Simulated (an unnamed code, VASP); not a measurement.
## Mg3Sb2 in VASP and in the unnamed code

INCAR

```
SYSTEM = Mg3Sb2
PREC = Accurate
ENCUT = 600
EDIFF = 1E-6
ISMEAR = -1
SIGMA = 0.05
LREAL = .False.
LASPH = .True.
NELM = 120
ALGO = Normal
ISIF = 2
LWAVE = .False.
LCHARG = .False.
GGA = PE
NBANDS = 16
GGA_COMPAT = .False.
```

Contents of KPOINTS:

```
Automatic mesh
0
Gamma
  7 7 4
  0 0 0
```

POSCAR

```
Mg3Sb2
1.0
    4.5512473956      0.0000000000      0.0000000000
   -2.2756236978      3.9414958634      0.0000000000
    0.0000000000      0.0000000000      7.1953810854
Sb Mg
2 3
Direct
    0.6666666667      0.3333333333      0.7650000000
    0.3333333333      0.6666666667      0.2350000000
    0.0000000000      0.0000000000      0.0000000000
    0.6666666667      0.3333333333      0.3700000000
    0.3333333333      0.6666666667      0.6300000000
```

Contents of input.yaml:

```yaml
crystal:
  lattice:
    - [4.5512473956, 0.0, 0.0]
    - [-2.2756236978, 3.9414958634, 0.0]
    - [0.0, 0.0, 7.1953810854]
  atoms:
    - { symbol: Sb, position: [0.6666666667, 0.3333333333, 0.765] }
    - { symbol: Sb, position: [0.3333333333, 0.6666666667, 0.235] }
    - { symbol: Mg, position: [0.0, 0.0, 0.0] }
    - { symbol: Mg, position: [0.6666666667, 0.3333333333, 0.37] }
    - { symbol: Mg, position: [0.3333333333, 0.6666666667, 0.63] }
kpoints:
  mp_grid: { grid: [7, 7, 4] }
scf:
  occupations: { method: fermi_dirac, width: 0.05 }
hamiltonian:
  xc: pbe
  pseudopotentials: { kind: all_electron, lapw: { basis_error: 0.001 } }
output:
  forces: true
  stress: true
  eigenvalues: true
```

Change from the starting cell: volume scaled by 0.98.

Alike in both runs: task single point; functional PBE; k mesh 7 × 7 × 4; occupations fermi-dirac, width 0.05 eV; no spin polarisation.

|  | VASP | unnamed code |
| --- | --- | --- |
| version | VASP 6.6.1 | unnamed code |
| potentials or method | VASP PAW PBE potentials, release 64 (Sb, Mg), cutoff 600 eV | all-electron LAPW, scalar-relativistic |

```csv
,VASP,unnamed code,unnamed code less VASP
gap on the k mesh at the Fermi level (eV),0.37,0.38,+0.015
least direct gap on the mesh (eV),1.28,1.28,0.000
pressure (GPa),2.0,1.9,-0.07
"traceless stress, the component that is largest in VASP (GPa)",0.47,0.46,-0.009
rms of the force components (eV/Å),0.216,0.209,-0.0066
```

Atom by atom the forces differ by 0.007 eV/Å (rms over components). The unnamed code ran all-electron here, and VASP with PAW potentials.

Neither program's run includes spin-orbit coupling.

Cost of the runs:

|  | VASP | unnamed code |
| --- | --- | --- |
| wall time | not given | 7.5 s |
| run on | 1 core | 4 threads |
| processor | Intel Xeon 6975P-C (Granite Rapids) | Intel Xeon Platinum 8259CL (Skylake/Cascade Lake) |
| launch command | `mpirun -np 1 vasp_std > vasp.out` | `dft run input.yaml --threads 4 --pin off --max-ram 12288MiB --backend cpu --events-out ev --progress --plain --runs-dir out` |

Each time is that of a single run on a shared host, so it is rough. A run may also have computed things that aren't shown. The unnamed code was a development build.
